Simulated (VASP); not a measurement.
# Mo in VASP: single point with PBE

Aim: the single point of Mo with PBE.

Everything below comes from runs of VASP 6.6.1. Logs are shortened: lines on timing, memory, paths and dates and some standing lists are left out, and cuts for length are marked.

## Step 1: The cell of the first run

The cell holds a slab with vacuum, 4 atoms: a = 3.289 Å, b = 3.289 Å, c = 25.731 Å, α = 90.00°, β = 90.00°, γ = 90.00°.

## Step 2: Single point, PBE

The input, INCAR:

```
SYSTEM = Mo
PREC     = Accurate       ! precision mode
ENCUT    = 400            ! plane-wave cutoff, eV
EDIFF    = 1E-6           ! SCF threshold, eV
ISMEAR   = 1              ! smearing method
SIGMA    = 0.1            ! smearing width, eV
LREAL    = .FALSE.        ! projectors in reciprocal space
LASPH    = .TRUE.         ! aspherical terms in the spheres
NELM     = 120            ! most SCF steps
ALGO     = Normal         ! electronic algorithm
ISIF     = 2              ! what is computed and relaxed
LWAVE    = .FALSE.        ! write WAVECAR
LCHARG   = .TRUE.         ! write CHGCAR
LDIPOL   = .TRUE.       
IDIPOL   = 3            
DIPOL    = 0.5 0.5 0.665
GGA      = PE             ! functional
LELF     = .TRUE.         ! ELF
LVHAR    = .TRUE.       
LVACPOTAV= .TRUE.       
NBANDS   = 36             ! bands
GGA_COMPAT= .FALSE.      
NELMDL   = -8
```

The input, KPOINTS:

```
regular mesh
0
G
  10 10 1
  0 0 0
```

The input, POSCAR:

```
Mo
1.0
    3.2891603046      0.0000000000      0.0000000000
    0.0000000000      3.2891603046      0.0000000000
    0.0000000000      0.0000000000     25.7308085485
Mo
4
Direct
    0.0000000000      0.0000000000      0.5825933721
    0.5000000000      0.5000000000      0.6320260249
    1.0000000000      0.0000000000      0.6994776446
    0.5000000000      0.5000000000      0.7466647297
```

Potentials or basis: VASP PAW PBE potentials, release 64 (Mo_sv).

On the command line:

```console
$ cat potpaw_PBE.64/Mo_sv/POTCAR > POTCAR
$ mpirun -np 1 vasp_std > vasp.out
```

OUTCAR:

```text
SYSTEM = Mo
   PREC = Accurate
   ENCUT = 400
   EDIFF = 1E-6
   ISMEAR = 1
   LREAL = .FALSE.
   LASPH = .TRUE.
   NELM = 120
   ISIF = 2
   GGA = PE
   NELMDL = -8

 ion  position               nearest neighbor table
   1  0.000  0.000  0.583-   2 2.65   2 2.65   2 2.65   2 2.65   3 3.01
   2  0.500  0.500  0.632-   1 2.65   1 2.65   1 2.65   1 2.65   3 2.90   3 2.90   3 2.90   3 2.90
                             4 2.95
   3  0.000  0.000  0.699-   4 2.62   4 2.62   4 2.62   4 2.62   2 2.90   2 2.90   2 2.90   2 2.90
                             1 3.01
   4  0.500  0.500  0.747-   3 2.62   3 2.62   3 2.62   3 2.62   2 2.95

  LATTYP: Found a simple tetragonal cell.
 ALAT       =     3.2891603046
 C/A-ratio  =     7.8229110672

  Lattice vectors:

 A1 = (   3.2891603046,   0.0000000000,   0.0000000000)
 A2 = (   0.0000000000,   3.2891603046,   0.0000000000)
 A3 = (   0.0000000000,   0.0000000000,  25.7308085485)

Analysis of symmetry for initial positions (statically):
=====================================================================
 Subroutine PRICEL returns:
 Original cell was already a primitive cell.

 Routine SETGRP: Setting up the symmetry group for a
 simple tetragonal supercell.

 Subroutine GETGRP returns: Found  8 space group operations
 (whereof  8 operations were pure point group operations)
 out of a pool of 16 trial point group operations.

The static configuration has the point symmetry C_4v.

Analysis of symmetry for dynamics (positions and initial velocities):
=====================================================================
 Subroutine PRICEL returns:
 Original cell was already a primitive cell.

 Routine SETGRP: Setting up the symmetry group for a
 simple tetragonal supercell.

 Subroutine GETGRP returns: Found  8 space group operations
 (whereof  8 operations were pure point group operations)
 out of a pool of 16 trial point group operations.

The dynamic configuration has the point symmetry C_4v.

 Subroutine INISYM returns: Found  8 space group operations
 (whereof  8 operations are pure point group operations),
 and found     1 'primitive' translations

----------------------------------------------------------------------------------------

                                     Primitive cell

  volume of cell :     278.3707

  direct lattice vectors                    reciprocal lattice vectors
[... 90 lines left out ...]
   NSW    =      0    number of steps for IOM
   IBRION =     -1    ionic relax: 0-MD 1-quasi-New 2-CG
   NFREE  =      0    steps in history (QN), initial steepest desc. (CG)
   ISIF   =      2    stress and relaxation
   ISYM   =      2    0-nonsym 1-usesym 2-fastsym
   POTIM  = 0.5000    time-step for ionic-motion
   TEBEG  =    0.0;   TEEND  =   0.0 temperature during run
   PSTRESS=    0.0 pullay stress
   NELECT =      56.0000    total number of electrons
   NUPDOWN=      -1.0000    fix difference up-down
   EMIN   =  10.00;   EMAX   =-10.00  energy-range for DOS
   EFERMI =   0.00;   METHOD = LEGACY
   ISMEAR =     1;   SIGMA  =   0.10  broadening in eV -4-tet -1-fermi 0-gaus
   EFERMI_NEDOS =   21; number of points for ismear=-14 and -15
   IALGO  =     38    algorithm
   IMIX   =      4    mixing-type and parameters
     AMIX     =   0.40;   BMIX     =  1.00
     AMIX_MAG =   1.60;   BMIX_MAG =  1.00
  volume/ion in A,a.u.               =      69.59       469.63
  Fermi-wavevector in a.u.,A,eV,Ry     =   0.959245  1.812711 12.519421  0.920151
  Thomas-Fermi vector in A             =   2.088424
   LORBIT       =      0    0 simple, 1 ext, 2 COOP (PROOUT), +10 PAW based schemes
   GGA     = PE    functional components
   LHFCALC =     F    Hartree Fock is set to
   AEXX    =    0.0000 exact exchange contribution
   IVDW    =     0    specifies the selected vdW correction
   LEPSILON=     F    determine dielectric tensor
   LRPA    =     F    only Hartree local field effects (RPA)
 non-spin polarized calculation
 Methfessel and Paxton  Order N= 1 SIGMA  =   0.10
  energy-cutoff  :      400.00
  volume of cell :      278.37
 maximum number of plane-waves:      5101
 NGX is ok and might be reduce to    24

 dipolmoment           0.000000      0.000000     -0.008618 electrons x Angstroem

 number of electron      55.9999997 magnetization

 dipolmoment           0.000000      0.000000      0.005435 electrons x Angstroem

 Free energy of the ion-electron system (eV)
  ---------------------------------------------------
  ext. energy  EPLUGINS =         0.00000000
  ---------------------------------------------------
  free energy    TOTEN  =       -39.39939516 eV

  energy without entropy =      -39.39370863  energy(sigma->0) =      -39.39749965

 E-fermi :  -0.2075     XC(G=0):  -3.9329

 val. band max:       -0.2109083155   @ k =   0.3000   0.3000   0.0000
 cond. band min:      -0.2038508255   @ k =   0.5000   0.1000   0.0000
 fundamental gap:      0.0070574900
 Fermi energy:        -0.2074580519

 k-point     1 :       0.0000    0.0000    0.0000
  band No.  band energies     occupation
      1     -61.1633      2.00000
      2     -61.0608      2.00000
      3     -60.7284      2.00000
      4     -60.6924      2.00000
      5     -35.4392      2.00000
      6     -35.4392      2.00000
[... 808 lines left out ...]
     35       2.1788      0.00000
     36       2.1904      0.00000

------------------------ aborting loop because EDIFF is reached ----------------------------------------

  FORCE on cell =-STRESS in cart. coord.  units (eV):
  Direction    XX          YY          ZZ          XY          YZ          ZX
  --------------------------------------------------------------------------------------
  -------------------------------------------------------------------------------------
  Total       -7.3821538     -7.3821538     -1.6682201      0.0000000     -0.0000000      0.0000000
  in kB      -42.4883783    -42.4883783     -9.6015293      0.0000000     -0.0000000      0.0000000
  external PRESSURE =     -31.5260953 kB  Pullay stress =       0.0000000 kB

 VOLUME and BASIS-vectors are now :
 -----------------------------------------------------------------------------
  energy-cutoff  :      400.00
  volume of cell :      278.37
      direct lattice vectors                 reciprocal lattice vectors
     3.289160305  0.000000000  0.000000000     0.304028964  0.000000000  0.000000000
     0.000000000  3.289160305  0.000000000     0.000000000  0.304028964  0.000000000
     0.000000000  0.000000000 25.730808549     0.000000000  0.000000000  0.038863917

 POSITION                                       TOTAL-FORCE (eV/Angst)
 -----------------------------------------------------------------------------------
      0.00000      0.00000     14.99060         0.000000     -0.000000      0.690967
      1.64458      1.64458     16.26254         0.000000     -0.000000     -0.513371
      0.00000      0.00000     17.99813        -0.000000     -0.000000     -0.114513
      1.64458      1.64458     19.21229         0.000000      0.000000     -0.063083
 -----------------------------------------------------------------------------------
    total drift:                                0.000000     -0.000000      0.000805

  FREE ENERGIE OF THE ION-ELECTRON SYSTEM (eV)
  ---------------------------------------------------
  free  energy   TOTEN  =       -39.3993951622 eV

  energy  without entropy=      -39.3937086263  energy(sigma->0) =      -39.39749965

 vacuum level on the upper side and lower side of the slab         3.762         3.671
```

stdout:

```text
POSCAR found type information on POSCAR Mo
 POSCAR found :  1 types and       4 ions
 scaLAPACK will be used
 LDA part: xc-table for (Slater+PW92), standard interpolation
 POSCAR, INCAR and KPOINTS ok, starting setup
 FFT: planning ... GRIDC
 FFT: planning ... GRID_SOFT
 FFT: planning ... GRID
 WAVECAR not read
 entering main loop
 -----------------------------------------------------------------------------
|                                                                             |
|           W    W    AA    RRRRR   N    N  II  N    N   GGGG   !!!           |
|           W    W   A  A   R    R  NN   N  II  NN   N  G    G  !!!           |
|           W    W  A    A  R    R  N N  N  II  N N  N  G       !!!           |
|           W WW W  AAAAAA  RRRRR   N  N N  II  N  N N  G  GGG   !            |
|           WW  WW  A    A  R   R   N   NN  II  N   NN  G    G                |
|           W    W  A    A  R    R  N    N  II  N    N   GGGG   !!!           |
|                                                                             |
|     Did not find any points to average over, which means that no vacuum     |
|     field-free region was found. Please increase the size of  your cell     |
|     in the dimension of the dipole correction to obtain accurate            |
|     workfunction values.                                                    |
|                                                                             |
 -----------------------------------------------------------------------------
```

It took 4.5 min on 1 thread of Intel Xeon 8481C, shared host; peak memory 0.34 GiB.

Results:

- Free energy: -39.3994 eV
- Largest force: 0.691 eV/Å
- Band gap on the k mesh: zero (bands 28 and 29 overlap by 1.02 eV)

Forces in eV/Å, atoms in the order of the input:
```
Mo   0.000  0.000  0.691
Mo   0.000  0.000 -0.513
Mo   0.000  0.000 -0.115
Mo   0.000  0.000 -0.063
```

Levels at points of the mesh, in eV from the Fermi level:
| k point | band 26 | band 27 | band 28 | band 29 | band 30 | band 31 |
| --- | --- | --- | --- | --- | --- | --- |
| (0.00, 0.00, 0.00) | -0.66 | -0.28 | -0.28 | -0.02 | 0.18 | 0.28 |
| (0.50, 0.00, 0.00) | -1.18 | -0.09 | -0.06 | 1.32 | 1.42 | 1.81 |
| (0.50, 0.50, 0.00) | -1.07 | 0.82 | 0.94 | 1.00 | 1.00 | 1.80 |
